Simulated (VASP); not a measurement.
# WSe2 (P6_3/mmc) in VASP: notebook, part 2 of 2

VASP 6.6.1. Earlier steps stand in the parts before.

### 3 Single point, PBE (biaxial strain in the a-b plane: -1.0 %, then relaxed in part)

INCAR

```
SYSTEM = WSe2
PREC = Accurate ; ENCUT = 520
EDIFF = 1E-7 ; ISMEAR = 0
SIGMA = 0.02 ; LREAL = .FALSE.
LASPH = .TRUE. ; NELM = 60
ALGO = Normal ; ISIF = 2
LWAVE = .FALSE. ; LCHARG = .FALSE.
GGA = PE ; NBANDS = 35
```

KPOINTS

```
regular mesh
0
G
  12 12 2
  0 0 0
```

POSCAR

```
WSe2
1.0
    3.2877768125      0.0000000000      0.0000000000
   -1.6438884063      2.8472982416      0.0000000000
    0.0000000000      0.0000000000     15.3564162804
W Se
2 4
Direct
    0.6666666667      0.3333333333      0.7500000000
    0.3333333333      0.6666666667      0.2500000000
    0.3333333333      0.6666666667      0.8600844506
    0.6666666667      0.3333333333      0.3600844506
    0.3333333333      0.6666666667      0.6399155494
    0.6666666667      0.3333333333      0.1399155494
```

Potentials or basis: VASP PAW PBE potentials, release 64 (W_sv, Se).

Run with:

```
> cat potpaw_PBE.64/W_sv/POTCAR potpaw_PBE.64/Se/POTCAR > POTCAR
> mpirun -np 1 vasp_std > vasp.out
```

OUTCAR:

```text
SYSTEM = WSe2
   PREC = Accurate
   ENCUT = 520
   EDIFF = 1E-7
   ISMEAR = 0
   LREAL = .FALSE.
   LASPH = .TRUE.
   NELM = 60
   ISIF = 2
   GGA = PE

 ion  position               nearest neighbor table
   1  0.667  0.333  0.750-   3 2.54   5 2.54   3 2.54   5 2.54   3 2.54   5 2.54
   2  0.333  0.667  0.250-   4 2.54   6 2.54   4 2.54   6 2.54   4 2.54   6 2.54
   3  0.333  0.667  0.860-   1 2.54   1 2.54   1 2.54
   4  0.667  0.333  0.360-   2 2.54   2 2.54   2 2.54
   5  0.333  0.667  0.640-   1 2.54   1 2.54   1 2.54
   6  0.667  0.333  0.140-   2 2.54   2 2.54   2 2.54

  LATTYP: Found a hexagonal cell.
 ALAT       =     3.2877768125
 C/A-ratio  =     4.6707599561

  Lattice vectors:

 A1 = (   3.2877768125,   0.0000000000,   0.0000000000)
 A2 = (  -1.6438884063,   2.8472982416,   0.0000000000)
 A3 = (   0.0000000000,   0.0000000000,  15.3564162804)

Analysis of symmetry for initial positions (statically):
=====================================================================
 Subroutine PRICEL returns:
 Original cell was already a primitive cell.

 Routine SETGRP: Setting up the symmetry group for a
 hexagonal supercell.

 Subroutine GETGRP returns: Found 24 space group operations
 (whereof 12 operations were pure point group operations)
 out of a pool of 24 trial point group operations.

The static configuration has the point symmetry D_3d.
 The point group associated with its full space group is D_6h.

Analysis of symmetry for dynamics (positions and initial velocities):
=====================================================================
 Subroutine PRICEL returns:
 Original cell was already a primitive cell.

 Routine SETGRP: Setting up the symmetry group for a
 hexagonal supercell.

 Subroutine GETGRP returns: Found 24 space group operations
 (whereof 12 operations were pure point group operations)
 out of a pool of 24 trial point group operations.

The dynamic configuration has the point symmetry D_3d.
 The point group associated with its full space group is D_6h.

 Subroutine INISYM returns: Found 24 space group operations
 (whereof 12 operations are pure point group operations),
 and found     1 'primitive' translations

----------------------------------------------------------------------------------------

                                     Primitive cell

  volume of cell :     143.7557

  direct lattice vectors                    reciprocal lattice vectors
     3.287776813  0.000000000  0.000000000     0.304156899  0.175605068  0.000000000
    -1.643888406  2.847298242  0.000000000     0.000000000  0.351210135  0.000000000
     0.000000000  0.000000000 15.356416280     0.000000000  0.000000000  0.065119360

  length of vectors
     3.287776813  3.287776813 15.356416280     0.351210135  0.351210135  0.065119360

  position of ions in fractional coordinates (direct lattice)
     0.666666667  0.333333333  0.750000000
     0.333333333  0.666666667  0.250000000
     0.333333333  0.666666667  0.860084451
     0.666666667  0.333333333  0.360084451
     0.333333333  0.666666667  0.639915549
     0.666666667  0.333333333  0.139915549

  ion indices of the primitive-cell ions
   primitive index   ion index
                 1           1
[... 33 lines left out ...]
            Coordinates               Weight
  0.000000  0.000000  0.000000      1.000000
  0.083333 -0.000000  0.000000      6.000000
  0.166667 -0.000000  0.000000      6.000000
  0.250000 -0.000000  0.000000      6.000000
  0.333333 -0.000000  0.000000      6.000000
  0.416667 -0.000000  0.000000      6.000000
[... 16 lines left out ...]
  0.250000 -0.000000  0.500000      6.000000
  0.333333 -0.000000  0.500000      6.000000
 [... further k-points ...]
   k-points           NKPTS =     38   k-points in BZ     NKDIM =     38   number of bands    NBANDS=     35
   number of dos      NEDOS =    301   number of ions     NIONS =      6
   total plane-waves  NPLWV =  69120
   dimension x,y,z NGX =    24 NGY =   24 NGZ =  120
   dimension x,y,z NGXF=    48 NGYF=   48 NGZF=  240
   ions per type =               2   4
   NGX,Y,Z   is equivalent  to a cutoff of  12.14, 12.14, 12.99 a.u.
   NGXF,Y,Z  is equivalent  to a cutoff of  24.27, 24.27, 25.98 a.u.
 SYSTEM =  WSe2
   PREC   = accura    normal or accurate (medium, high low for compatibility)
   ISTART =      0    job   : 0-new  1-cont  2-samecut
   ICHARG =      2    charge: 1-file 2-atom 10-const
   ISPIN  =      1    spin polarized calculation?
   LNONCOLLINEAR =      F non collinear calculations
   LSORBIT =      F    spin-orbit coupling
   LASPH  =      T    aspherical Exc in radial PAW
   ENCUT  =  520.0 eV  38.22 Ry    6.18 a.u.   6.11  6.11 28.55*2*pi/ulx,y,z
   NELM   =     60;   NELMIN=  2; NELMDL= -5     # of ELM steps
   EDIFF  = 0.1E-06   stopping-criterion for ELM
   LREAL  =      F    real-space projection
   EDIFFG = 0.1E-05   stopping-criterion for IOM
   NSW    =      0    number of steps for IOM
   IBRION =     -1    ionic relax: 0-MD 1-quasi-New 2-CG
   NFREE  =      0    steps in history (QN), initial steepest desc. (CG)
   ISIF   =      2    stress and relaxation
   ISYM   =      2    0-nonsym 1-usesym 2-fastsym
   POTIM  = 0.5000    time-step for ionic-motion
   TEBEG  =    0.0;   TEEND  =   0.0 temperature during run
   PSTRESS=    0.0 pullay stress
   NELECT =      52.0000    total number of electrons
   NUPDOWN=      -1.0000    fix difference up-down
   EMIN   =  10.00;   EMAX   =-10.00  energy-range for DOS
   EFERMI =   0.00;   METHOD = LEGACY
   ISMEAR =     0;   SIGMA  =   0.02  broadening in eV -4-tet -1-fermi 0-gaus
   EFERMI_NEDOS =   21; number of points for ismear=-14 and -15
   IALGO  =     38    algorithm
   IMIX   =      4    mixing-type and parameters
     AMIX     =   0.40;   BMIX     =  1.00
     AMIX_MAG =   1.60;   BMIX_MAG =  1.00
  volume/ion in A,a.u.               =      23.96       161.69
  Fermi-wavevector in a.u.,A,eV,Ry     =   1.166454  2.204278 18.512285  1.360615
  Thomas-Fermi vector in A             =   2.302967
   LORBIT       =      0    0 simple, 1 ext, 2 COOP (PROOUT), +10 PAW based schemes
   GGA     = PE    functional components
   LHFCALC =     F    Hartree Fock is set to
   AEXX    =    0.0000 exact exchange contribution
   IVDW    =     0    specifies the selected vdW correction
   LEPSILON=     F    determine dielectric tensor
   LRPA    =     F    only Hartree local field effects (RPA)
 non-spin polarized calculation
 Gauss-broadening in eV      SIGMA  =   0.02
  energy-cutoff  :      520.00
  volume of cell :      143.76
 maximum number of plane-waves:      3906
   NGX = 13   NGY = 13   NGZ = 57

 number of electron      51.9999991 magnetization

 Free energy of the ion-electron system (eV)
  ---------------------------------------------------
  ext. energy  EPLUGINS =         0.00000000
  ---------------------------------------------------
  free energy    TOTEN  =       -43.23730068 eV

  energy without entropy =      -43.23730068  energy(sigma->0) =      -43.23730068

 E-fermi :   4.5510     XC(G=0):  -9.5710

 val. band max:        4.2915466942   @ k =   0.3333   0.3333   0.0000
 cond. band min:       5.7120755233   @ k =   0.1667   0.1667   0.0000
 fundamental gap:      1.4205288290
 Fermi energy:         4.5509790243

 k-point     1 :       0.0000    0.0000    0.0000
  band No.  band energies     occupation
      1     -69.7817      2.00000
      2     -69.7816      2.00000
      3     -34.0226      2.00000
      4     -34.0226      2.00000
      5     -33.8896      2.00000
      6     -33.8896      2.00000
[... 901 lines left out ...]
     34       8.4756      0.00000
     35      10.2497      0.00000

 [... further k-points ...]

------------------------ aborting loop because EDIFF is reached ----------------------------------------

  FORCE on cell =-STRESS in cart. coord.  units (eV):
  Direction    XX          YY          ZZ          XY          YZ          ZX
  --------------------------------------------------------------------------------------
  -------------------------------------------------------------------------------------
  Total        1.9179528      1.9179528      0.2944974     -0.0000000     -0.0000000     -0.0000000
  in kB       21.3758474     21.3758474      3.2822144     -0.0000000     -0.0000000     -0.0000000
  external PRESSURE =      15.3446364 kB  Pullay stress =       0.0000000 kB

 VOLUME and BASIS-vectors are now :
 -----------------------------------------------------------------------------
  energy-cutoff  :      520.00
  volume of cell :      143.76
      direct lattice vectors                 reciprocal lattice vectors
     3.287776813  0.000000000  0.000000000     0.304156899  0.175605068  0.000000000
    -1.643888406  2.847298242  0.000000000     0.000000000  0.351210135  0.000000000
     0.000000000  0.000000000 15.356416280     0.000000000  0.000000000  0.065119360

 POSITION                                       TOTAL-FORCE (eV/Angst)
 -----------------------------------------------------------------------------------
      1.64389      0.94910     11.51731         0.000000     -0.000000      0.000000
     -0.00000      1.89820      3.83910        -0.000000      0.000000      0.000000
     -0.00000      1.89820     13.20781         0.000000     -0.000000      0.046031
      1.64389      0.94910      5.52961         0.000000      0.000000      0.046031
     -0.00000      1.89820      9.82681        -0.000000     -0.000000     -0.046031
      1.64389      0.94910      2.14860        -0.000000     -0.000000     -0.046031
 -----------------------------------------------------------------------------------
    total drift:                               -0.000000      0.000000     -0.000000

  FREE ENERGIE OF THE ION-ELECTRON SYSTEM (eV)
  ---------------------------------------------------
  free  energy   TOTEN  =       -43.2373006814 eV

  energy  without entropy=      -43.2373006814  energy(sigma->0) =      -43.23730068
```

Wall time 4.7 min (1 thread of Oxide Virtual Turin-like, shared host); peak memory 0.3 GiB.

Results:

| Quantity | Value |
| --- | --- |
| Free energy | -43.2373 eV |
| Pressure | 1.5 GPa |
| Largest force | 0.046 eV/Å |
| Band gap on the k mesh | 1.42 eV (least direct gap 1.65 eV) |

Forces in eV/Å, atoms in the order of the input:
```
W    0.000  0.000  0.000
W    0.000  0.000  0.000
Se   0.000  0.000  0.046
Se   0.000  0.000  0.046
Se   0.000  0.000 -0.046
Se   0.000  0.000 -0.046
```

Levels at points of the mesh, in eV from the valence-band top:
```
           k point  band 22  band 23  band 24  band 25  band 26  band 27  band 28  band 29  band 30  band 31
(0.00, 0.00, 0.00)    -1.17    -1.17    -1.17    -0.68    -0.22     2.95     2.95     2.96     2.96     3.09
(0.50, 0.00, 0.00)    -2.23    -1.05    -1.04    -0.90    -0.87     2.45     2.45     2.70     2.82     3.46
(0.00, 0.00, 0.50)    -1.17    -1.17    -1.17    -0.40    -0.40     2.96     2.96     2.96     2.96     3.10
(0.50, 0.00, 0.50)    -2.24    -1.04    -1.04    -0.88    -0.88     2.45     2.45     2.76     2.76     3.64
```

Caveat: the cell differs from its parent crystal (biaxial strain in the a-b plane: -1.0 %, then relaxed in part); spin-orbit coupling is left out, which moves the levels of the heavy elements; this functional lacks dispersion, which binds layers or chains, so the pressure and a relaxed spacing across them are unreliable.
